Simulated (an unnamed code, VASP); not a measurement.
# Ir3Ru2 in VASP and in the unnamed code

```xyz
10
Lattice="2.7399 0.0000 0.0000 -1.3699 2.3729 0.0000 0.0000 0.0000 21.8931" Properties=species:S:1:pos:R:3 pbc="T T T"
Ru    1.3699    0.7909    2.1834
Ru    1.3698    0.7909    6.5358
Ru    1.3701    0.7910   15.3573
Ru    1.3701    0.7910   19.7097
Ir    0.0000    1.5819   21.8931
Ir   -0.0001    1.5818    4.3585
Ir   -0.0001    1.5818    8.6915
Ir    0.0001    1.5819   13.2016
Ir    0.0001    1.5820   17.5346
Ir    1.3699    0.7909   10.9466
```

Change from the starting cell: cell x1, atoms moved at random (sigma 0.05 Å) and cell strained at random (1.5 %), then relaxed without symmetry.

Alike in both runs: functional PBE; k mesh 12 × 12 × 1; occupations gaussian, width 0.2 eV; no spin polarisation.

The unnamed code relaxed the structure, and its values are those at the end. VASP's run is a single point on that final structure, the one shown.

```csv
,VASP,unnamed code
version,VASP 6.6.1,unnamed code
potentials or method,"VASP PAW PBE potentials, release 64 (Ru_pv, Ir)","scalar-relativistic, plane waves, PAW"
plane-wave cutoff (eV),500,420
valence electrons in the cell,110,166
```

```csv
,VASP,unnamed code,unnamed code less VASP
gap on the k mesh at the Fermi level (eV),none,none,-
pressure (GPa),0.2,0.0,-0.25
rms of the force components (eV/Å),0.005,0.000,-0.0044
```

A gap of «none» marks a metal or a gap that the smearing closes. VASP's potentials hold 110 valence electrons a cell and the unnamed code's 166, so a difference there can come from the potentials and not from the codes.

Spin-orbit coupling is off throughout.

Time and hardware:

- unnamed code: 172 s of wall time on 4 threads of an Arm Neoverse V2, started by `dft run input.yaml --threads 4 --pin off --max-ram 8192MiB --backend cpu --events-out ev --progress --plain --runs-dir out`.

Each run was timed once on a host shared with other jobs, which can slow it. The unnamed code's time covers its whole relaxation, of 6 steps. The unnamed code was a development build. These times show the scale of the cost.
